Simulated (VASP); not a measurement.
# TaAs (I4_1md) in VASP: notebook

Runs on TaAs. Level: PBEsol. Tasks: single point.

Program: VASP 6.6.1. These are calculated values, not measurements. Logs are shortened: lines on timing, memory, paths and dates and some standing lists are left out, and cuts for length are marked.

## (1) The cell of the first run

It takes space group I4_1md (No. 109, tetragonal). The conventional cell has a = 3.319 Å, b = 3.319 Å, c = 10.932 Å, α = 90.00°, β = 90.00°, γ = 90.00°. Ta (site symmetry 2mm) has 6 As at 2.49 to 2.50 Å and 8 Ta at 3.20 to 3.32 Å within 3.4 Å. As (site symmetry 2mm) has 6 Ta at 2.49 to 2.50 Å and 8 As at 3.20 to 3.32 Å within 3.4 Å.

## (2) Single point, PBEsol

File INCAR:

```
PREC = Accurate
ENCUT = 520
EDIFF = 1E-6
ISMEAR = -1
SIGMA = 0.05
LREAL = F
LASPH = T
NELM = 100
ALGO = Normal
ISIF = 2
LWAVE = F
LCHARG = F
GGA = PS
NBANDS = 24
```

File KPOINTS:

```
regular mesh
0
Gamma
  11 11 11
```

File POSCAR:

```
TaAs
1.0
   -1.6593546655      1.6593546655      5.4658232633
    1.6593546655     -1.6593546655      5.4658232633
    1.6593546655      1.6593546655     -5.4658232633
Ta As
2 2
Direct
    0.5014358895      0.5014358895      0.0000000000
    0.2514358895      0.7514358895      0.5000000000
    0.0811635305      0.0811635305      0.0000000000
    0.8311635305      0.3311635305      0.5000000000
```

Potentials or basis: VASP PAW PBE potentials, release 64 (Ta_pv, As).

Run with:

```sh
$ cat potpaw_PBE.64/Ta_pv/POTCAR potpaw_PBE.64/As/POTCAR > POTCAR
$ mpirun -np 1 vasp_std > vasp.out
```

OUTCAR:

```text
PREC = Accurate
   ENCUT = 520
   EDIFF = 1E-6
   ISMEAR = -1
   LREAL = F
   LASPH = T
   NELM = 100
   ISIF = 2
   GGA = PS

 ion  position               nearest neighbor table
   1  0.501  0.501  0.000-   4 2.49   4 2.49   3 2.50   3 2.50   3 2.50   3 2.50   2 3.20   2 3.20
                             2 3.20   2 3.20
   2  0.251  0.751  0.500-   3 2.49   3 2.49   4 2.50   4 2.50   4 2.50   4 2.50   1 3.20   1 3.20
                             1 3.20   1 3.20
   3  0.081  0.081  0.000-   2 2.49   2 2.49   1 2.50   1 2.50   1 2.50   1 2.50
   4  0.831  0.331  0.500-   1 2.49   1 2.49   2 2.50   2 2.50   2 2.50   2 2.50

  LATTYP: Found a body centered tetragonal cell.
 ALAT       =     3.3187093310
 C/A-ratio  =     3.2939451565

  Lattice vectors:

 A1 = (  -1.6593546655,   1.6593546655,   5.4658232633)
 A2 = (   1.6593546655,  -1.6593546655,   5.4658232633)
 A3 = (   1.6593546655,   1.6593546655,  -5.4658232633)

Analysis of symmetry for initial positions (statically):
=====================================================================
 Subroutine PRICEL returns:
 Original cell was already a primitive cell.

 Routine SETGRP: Setting up the symmetry group for a
 body centered tetragonal supercell.

 Subroutine GETGRP returns: Found  8 space group operations
 (whereof  4 operations were pure point group operations)
 out of a pool of 16 trial point group operations.

The static configuration has the point symmetry C_2v.
 The point group associated with its full space group is C_4v.

Analysis of symmetry for dynamics (positions and initial velocities):
=====================================================================
 Subroutine PRICEL returns:
 Original cell was already a primitive cell.

 Routine SETGRP: Setting up the symmetry group for a
 body centered tetragonal supercell.

 Subroutine GETGRP returns: Found  8 space group operations
 (whereof  4 operations were pure point group operations)
 out of a pool of 16 trial point group operations.

The dynamic configuration has the point symmetry C_2v.
 The point group associated with its full space group is C_4v.

 Subroutine INISYM returns: Found  8 space group operations
 (whereof  4 operations are pure point group operations),
 and found     1 'primitive' translations

----------------------------------------------------------------------------------------

                                     Primitive cell

  volume of cell :      60.1997

  direct lattice vectors                    reciprocal lattice vectors
[... 91 lines left out ...]
   EDIFF  = 0.1E-05   stopping-criterion for ELM
   LREAL  =      F    real-space projection
   EDIFFG = 0.1E-04   stopping-criterion for IOM
   NSW    =      0    number of steps for IOM
   IBRION =     -1    ionic relax: 0-MD 1-quasi-New 2-CG
   NFREE  =      0    steps in history (QN), initial steepest desc. (CG)
   ISIF   =      2    stress and relaxation
   ISYM   =      2    0-nonsym 1-usesym 2-fastsym
   POTIM  = 0.5000    time-step for ionic-motion
   TEBEG  =    0.0;   TEEND  =   0.0 temperature during run
   PSTRESS=    0.0 pullay stress
   NELECT =      32.0000    total number of electrons
   NUPDOWN=      -1.0000    fix difference up-down
   EMIN   =  10.00;   EMAX   =-10.00  energy-range for DOS
   EFERMI =   0.00;   METHOD = LEGACY
   ISMEAR =    -1;   SIGMA  =   0.05  broadening in eV -4-tet -1-fermi 0-gaus
   EFERMI_NEDOS =   21; number of points for ismear=-14 and -15
   IALGO  =     38    algorithm
   IMIX   =      4    mixing-type and parameters
     AMIX     =   0.40;   BMIX     =  1.00
     AMIX_MAG =   1.60;   BMIX_MAG =  1.00
  volume/ion in A,a.u.               =      15.05       101.56
  Fermi-wavevector in a.u.,A,eV,Ry     =   1.326153  2.506065 23.928302  1.758681
  Thomas-Fermi vector in A             =   2.455560
   LORBIT       =      0    0 simple, 1 ext, 2 COOP (PROOUT), +10 PAW based schemes
   GGA     = PS    functional components
   LHFCALC =     F    Hartree Fock is set to
   AEXX    =    0.0000 exact exchange contribution
   IVDW    =     0    specifies the selected vdW correction
   LEPSILON=     F    determine dielectric tensor
   LRPA    =     F    only Hartree local field effects (RPA)
 non-spin polarized calculation
  energy-cutoff  :      520.00
  volume of cell :       60.20
 maximum number of plane-waves:      1637
 NGX is ok and might be reduce to    48
   NGX = 23   NGY = 23   NGZ = 23

 number of electron      32.0000000 magnetization

 Free energy of the ion-electron system (eV)
  ---------------------------------------------------
  ext. energy  EPLUGINS =         0.00000000
  ---------------------------------------------------
  free energy    TOTEN  =       -37.01374408 eV

  energy without entropy =      -37.00930239  energy(sigma->0) =      -37.01152324

 E-fermi :   8.2925     XC(G=0): -12.7308

 val. band max:        8.2597180130   @ k =   0.4545  -0.0000   0.0000
 cond. band min:       8.3232605491   @ k =  -0.1818   0.2727   0.1818
 fundamental gap:      0.0635425362
 Fermi energy:         8.2925475554

 k-point     1 :       0.0000    0.0000    0.0000
  band No.  band energies     occupation
      1     -26.3859      2.00000
      2     -26.2454      2.00000
      3     -26.2454      2.00000
      4     -26.0407      2.00000
      5     -26.0407      2.00000
      6     -25.9149      2.00000
[... 637 lines left out ...]
     23      13.2818      0.00000
     24      14.8111      0.00000

 [... further k-points ...]

------------------------ aborting loop because EDIFF is reached ----------------------------------------

  FORCE on cell =-STRESS in cart. coord.  units (eV):
  Direction    XX          YY          ZZ          XY          YZ          ZX
  --------------------------------------------------------------------------------------
  -------------------------------------------------------------------------------------
  Total       11.8503537     11.8503537     11.7498755      0.0000000      0.0000000      0.0000000
  in kB      315.3899698    315.3899698    312.7158029      0.0000000      0.0000000      0.0000000
  external PRESSURE =     314.4985809 kB  Pullay stress =       0.0000000 kB

 VOLUME and BASIS-vectors are now :
 -----------------------------------------------------------------------------
  energy-cutoff  :      520.00
  volume of cell :       60.20
      direct lattice vectors                 reciprocal lattice vectors
    -1.659354665  1.659354665  5.465823263     0.000000000  0.301321960  0.091477528
     1.659354665 -1.659354665  5.465823263     0.301321960  0.000000000  0.091477528
     1.659354665  1.659354665 -5.465823263     0.301321960  0.301321960  0.000000000

 POSITION                                       TOTAL-FORCE (eV/Angst)
 -----------------------------------------------------------------------------------
      0.00000      0.00000      5.48152         0.000000     -0.000000      0.010258
      1.65935      0.00000      2.74861        -0.000000      0.000000      0.010258
      0.00000      0.00000      0.88725        -0.000000      0.000000     -0.010258
      0.00000      1.65935      3.62016         0.000000     -0.000000     -0.010258
 -----------------------------------------------------------------------------------
    total drift:                                0.000000      0.000000     -0.000493

  FREE ENERGIE OF THE ION-ELECTRON SYSTEM (eV)
  ---------------------------------------------------
  free  energy   TOTEN  =       -37.0137440800 eV

  energy  without entropy=      -37.0093023929  energy(sigma->0) =      -37.01152324
```

It took 5 min on 1 thread of AMD EPYC 9R45 (Zen 5), shared host; peak memory 0.38 GiB.

Results:

```yaml
Free_energy: -37.0137 eV
Pressure: 31.4 GPa
Largest_force: 0.010 eV/Å
Band_gap_on_the_k_mesh: 0.06 eV (least direct gap 0.07 eV)
```

Forces on the atoms (eV/Å):
```
Ta   0.000  0.000  0.010
Ta   0.000  0.000  0.010
As   0.000  0.000 -0.010
As   0.000  0.000 -0.010
```

Caveat: the cell stands under pressure; the PAW data sets were made with another functional, which shifts forces and pressure a little; spin-orbit coupling is left out, which moves the levels of the heavy elements; an odd mesh through Γ misses points on the zone boundary, where band edges can lie.

## (3) Single point, PBEsol

This run uses another cell than the first one, of 15.58 Å³/atom.

File INCAR:

```
PREC = Accurate
ENCUT = 520
EDIFF = 1E-7
ISMEAR = -1
SIGMA = 0.05
LREAL = F
LASPH = T
NELM = 80
ALGO = Normal
ISIF = 2
LWAVE = F
LCHARG = F
GGA = PS
NBANDS = 24
```

KPOINTS is that of step 2.

File POSCAR:

```
TaAs
1.0
   -1.6743708336      1.6743708336      5.5590391530
    1.6743708336     -1.6743708336      5.5590391530
    1.6743708336      1.6743708336     -5.5590391530
Ta As
2 2
Direct
    0.5010740471      0.5010740471      0.0000000000
    0.2510740471      0.7510740471      0.5000000000
    0.0815253729      0.0815253729      0.0000000000
    0.8315253729      0.3315253729      0.5000000000
```

Potentials or basis: VASP PAW PBE potentials, release 64 (Ta_pv, As).

Run with:

```sh
$ cat potpaw_PBE.64/Ta_pv/POTCAR potpaw_PBE.64/As/POTCAR > POTCAR
$ mpirun -np 1 vasp_std > vasp.out
```

OUTCAR:

```text
PREC = Accurate
   ENCUT = 520
   EDIFF = 1E-7
   ISMEAR = -1
   LREAL = F
   LASPH = T
   NELM = 80
   ISIF = 2
   GGA = PS

 ion  position               nearest neighbor table
   1  0.501  0.501  0.000-   4 2.52   4 2.52   3 2.53   3 2.53   3 2.53   3 2.53   2 3.24   2 3.24
                             2 3.24   2 3.24
   2  0.251  0.751  0.500-   3 2.52   3 2.52   4 2.53   4 2.53   4 2.53   4 2.53   1 3.24   1 3.24
                             1 3.24   1 3.24
   3  0.082  0.082  0.000-   2 2.52   2 2.52   1 2.53   1 2.53   1 2.53   1 2.53
   4  0.832  0.332  0.500-   1 2.52   1 2.52   2 2.53   2 2.53   2 2.53   2 2.53

  LATTYP: Found a body centered tetragonal cell.
 ALAT       =     3.3487416672
 C/A-ratio  =     3.3200764379

  Lattice vectors:

 A1 = (  -1.6743708336,   1.6743708336,   5.5590391530)
 A2 = (   1.6743708336,  -1.6743708336,   5.5590391530)
 A3 = (   1.6743708336,   1.6743708336,  -5.5590391530)

Analysis of symmetry for initial positions (statically):
=====================================================================
 Subroutine PRICEL returns:
 Original cell was already a primitive cell.

 Routine SETGRP: Setting up the symmetry group for a
 body centered tetragonal supercell.

 Subroutine GETGRP returns: Found  8 space group operations
 (whereof  4 operations were pure point group operations)
 out of a pool of 16 trial point group operations.

The static configuration has the point symmetry C_2v.
 The point group associated with its full space group is C_4v.

Analysis of symmetry for dynamics (positions and initial velocities):
=====================================================================
 Subroutine PRICEL returns:
 Original cell was already a primitive cell.

 Routine SETGRP: Setting up the symmetry group for a
 body centered tetragonal supercell.

 Subroutine GETGRP returns: Found  8 space group operations
 (whereof  4 operations were pure point group operations)
 out of a pool of 16 trial point group operations.

The dynamic configuration has the point symmetry C_2v.
[... 123 lines left out ...]
     AMIX     =   0.40;   BMIX     =  1.00
     AMIX_MAG =   1.60;   BMIX_MAG =  1.00
  volume/ion in A,a.u.               =      15.58       105.17
  Fermi-wavevector in a.u.,A,eV,Ry     =   1.310802  2.477057 23.377562  1.718202
  Thomas-Fermi vector in A             =   2.441307
   LORBIT       =      0    0 simple, 1 ext, 2 COOP (PROOUT), +10 PAW based schemes
   GGA     = PS    functional components
   LHFCALC =     F    Hartree Fock is set to
   AEXX    =    0.0000 exact exchange contribution
   IVDW    =     0    specifies the selected vdW correction
   LEPSILON=     F    determine dielectric tensor
   LRPA    =     F    only Hartree local field effects (RPA)
 non-spin polarized calculation
  energy-cutoff  :      520.00
  volume of cell :       62.34
 maximum number of plane-waves:      1704
 NGX is ok and might be reduce to    48
   NGX = 23   NGY = 23   NGZ = 23

 number of electron      32.0000001 magnetization

 Free energy of the ion-electron system (eV)
  ---------------------------------------------------
  ext. energy  EPLUGINS =         0.00000000
  ---------------------------------------------------
  free energy    TOTEN  =       -37.36309038 eV

  energy without entropy =      -37.35884793  energy(sigma->0) =      -37.36096916

 E-fermi :   7.9165     XC(G=0): -12.5550

 val. band max:        7.8964287855   @ k =  -0.0909   0.4545   0.0909
 cond. band min:       7.9552054546   @ k =  -0.1818  -0.4545   0.1818
 fundamental gap:      0.0587766691
 Fermi energy:         7.9165358484

 k-point     1 :       0.0000    0.0000    0.0000
  band No.  band energies     occupation
      1     -26.8085      2.00000
      2     -26.6985      2.00000
      3     -26.6985      2.00000
      4     -26.5086      2.00000
      5     -26.5086      2.00000
      6     -26.4066      2.00000
[... 637 lines left out ...]
     23      12.6662      0.00000
     24      14.1665      0.00000

 [... further k-points ...]

------------------------ aborting loop because EDIFF is reached ----------------------------------------

  FORCE on cell =-STRESS in cart. coord.  units (eV):
  Direction    XX          YY          ZZ          XY          YZ          ZX
  --------------------------------------------------------------------------------------
  -------------------------------------------------------------------------------------
  Total        8.2679478      8.2679478      8.1709807      0.0000000      0.0000000      0.0000000
  in kB      212.4933217    212.4933217    210.0011840      0.0000000      0.0000000      0.0000000
  external PRESSURE =     211.6626092 kB  Pullay stress =       0.0000000 kB

 VOLUME and BASIS-vectors are now :
 -----------------------------------------------------------------------------
  energy-cutoff  :      520.00
  volume of cell :       62.34
      direct lattice vectors                 reciprocal lattice vectors
    -1.674370834  1.674370834  5.559039153     0.000000000  0.298619631  0.089943601
     1.674370834 -1.674370834  5.559039153     0.298619631  0.000000000  0.089943601
     1.674370834  1.674370834 -5.559039153     0.298619631  0.298619631  0.000000000

 POSITION                                       TOTAL-FORCE (eV/Angst)
 -----------------------------------------------------------------------------------
      0.00000      0.00000      5.57098         0.000000      0.000000      0.002005
      1.67437     -0.00000      2.79146         0.000000      0.000000      0.002005
      0.00000      0.00000      0.90641        -0.000000      0.000000     -0.002005
      0.00000      1.67437      3.68593         0.000000     -0.000000     -0.002005
 -----------------------------------------------------------------------------------
    total drift:                                0.000000      0.000000     -0.000069

  FREE ENERGIE OF THE ION-ELECTRON SYSTEM (eV)
  ---------------------------------------------------
  free  energy   TOTEN  =       -37.3630903845 eV

  energy  without entropy=      -37.3588479323  energy(sigma->0) =      -37.36096916
```

OSZICAR:

```text
N       E                     dE             d eps       ncg     rms          rms(c)
DAV:   1     0.240597111421E+03    0.24060E+03   -0.16473E+04  6048   0.131E+03
DAV:   2    -0.293135331694E+02   -0.26991E+03   -0.25803E+03  7136   0.359E+02
DAV:   3    -0.387950244495E+02   -0.94815E+01   -0.93045E+01  7952   0.619E+01
DAV:   4    -0.388987816156E+02   -0.10376E+00   -0.10368E+00  6808   0.666E+00
DAV:   5    -0.388998113678E+02   -0.10298E-02   -0.10296E-02  7928   0.606E-01    0.264E+01
DAV:   6    -0.375140259004E+02    0.13858E+01   -0.29031E+00  7208   0.115E+01    0.121E+01
DAV:   7    -0.373816999680E+02    0.13233E+00   -0.41272E-01  7912   0.431E+00    0.278E+00
DAV:   8    -0.373632768185E+02    0.18423E-01   -0.34946E-02  6736   0.104E+00    0.224E-01
DAV:   9    -0.373631162322E+02    0.16059E-03   -0.25194E-03  7208   0.295E-01    0.985E-02
DAV:  10    -0.373630933848E+02    0.22847E-04   -0.17811E-04  7440   0.110E-01    0.204E-02
DAV:  11    -0.373630926508E+02    0.73402E-06   -0.15154E-05  7512   0.221E-02    0.114E-02
DAV:  12    -0.373630904256E+02    0.22252E-05   -0.37946E-06  7184   0.148E-02    0.958E-04
DAV:  13    -0.373630903845E+02    0.41075E-07   -0.13527E-07  5000   0.247E-03
   1 F= -.37363090E+02 E0= -.37360969E+02  d E =-.424245E-02
```

It took 4.5 min on 1 thread of AMD EPYC 9R45 (Zen 5), shared host; peak memory 0.39 GiB.

Results:

```
Free energy            : -37.3631 eV
Pressure               : 21.2 GPa
Band gap on the k mesh : 0.06 eV (least direct gap 0.08 eV)
```

Forces on the atoms (eV/Å):
```
Ta   0.000  0.000  0.002
Ta   0.000  0.000  0.002
As   0.000  0.000 -0.002
As   0.000  0.000 -0.002
```

Caveat: the cell stands under pressure; the PAW data sets were made with another functional, which shifts forces and pressure a little; spin-orbit coupling is left out, which moves the levels of the heavy elements; an odd mesh through Γ misses points on the zone boundary, where band edges can lie.

(Part 1 of 2 ends here.)
